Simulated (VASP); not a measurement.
Write the native input for VASP 6.6.1 that does the following.

- Task: relaxation of cell and atoms
- Functional: PBE
- Potentials or basis: VASP PAW PBE potentials, release 64 (Li_sv, Al, B, W_sv)
- Cutoff: 750 eV
- k mesh: 18 × 18 × 8
- Occupations: gaussian, width 0.1 eV
- Spin: no spin polarisation
- Dipole correction: no
- Further INCAR settings: ALGO = Normal; EDIFF = 1e-07; IBRION = 2; EDIFFG = -0.01; NSW = 100; ISIF = 3

The structure of LiAlBW lies in POSCAR:

```
LiAlBW
1.0
    3.0596303403      0.0000000000      0.0000000000
   -1.5298151701      2.6497176009      0.0000000000
    0.0000000000      0.0000000000      7.2005842704
Li Al B W
1 1 1 1
Direct
    0.6666666667      0.3333333333      0.7057068490
    0.3333333333      0.6666666667      0.0132507304
    0.0000000000      0.0000000000      0.2129544368
    0.3333333333      0.6666666667      0.3814740239
```

These files were run (other wordings do the same):

INCAR

```
PREC = Accurate
ENCUT = 750
EDIFF = 1E-7
ISMEAR = 0
SIGMA = 0.1
LREAL = False
LASPH = True
NELM = 120
ALGO = Normal
ISIF = 3
LWAVE = False
LCHARG = False
GGA = PE
IBRION = 2
NSW = 100
EDIFFG = -0.01
GGA_COMPAT = False
NELMIN = 4
```

KPOINTS

```
regular mesh
0
Gamma
  18 18 8
```

Potentials or basis: VASP PAW PBE potentials, release 64 (Li_sv, Al, B, W_sv).

Run with:

```sh
$ cat potpaw_PBE.64/Li_sv/POTCAR potpaw_PBE.64/Al/POTCAR potpaw_PBE.64/B/POTCAR potpaw_PBE.64/W_sv/POTCAR > POTCAR
$ mpirun -np 1 vasp_std > vasp.out
```

It gave:

```json
{
  "Relaxed volume": "14.60 Å³/atom",
  "Relaxed cell": "a = 3.057 Å, b = 3.057 Å, c = 7.215 Å, α = 90.00°, β = 90.00°, γ = 120.00°",
  "Space group after relaxing (to 0.1 Å)": "P3m1 (No. 156)",
  "Energy gained by relaxing": "0.0 meV/atom",
  "Ionic steps": "6",
  "Pressure after relaxing": "0.0 GPa",
  "Largest force after relaxing": "0.010 eV/Å",
  "Band gap on the k mesh": "zero (an odd number of electrons rules out a gap without spin polarisation)"
}
```

Caveat: spin-orbit coupling is left out, which moves the levels of the heavy elements.

Wall time 33 min on 1 thread of Intel Xeon 8259CL, on a shared host, peak memory 0.62 GiB.
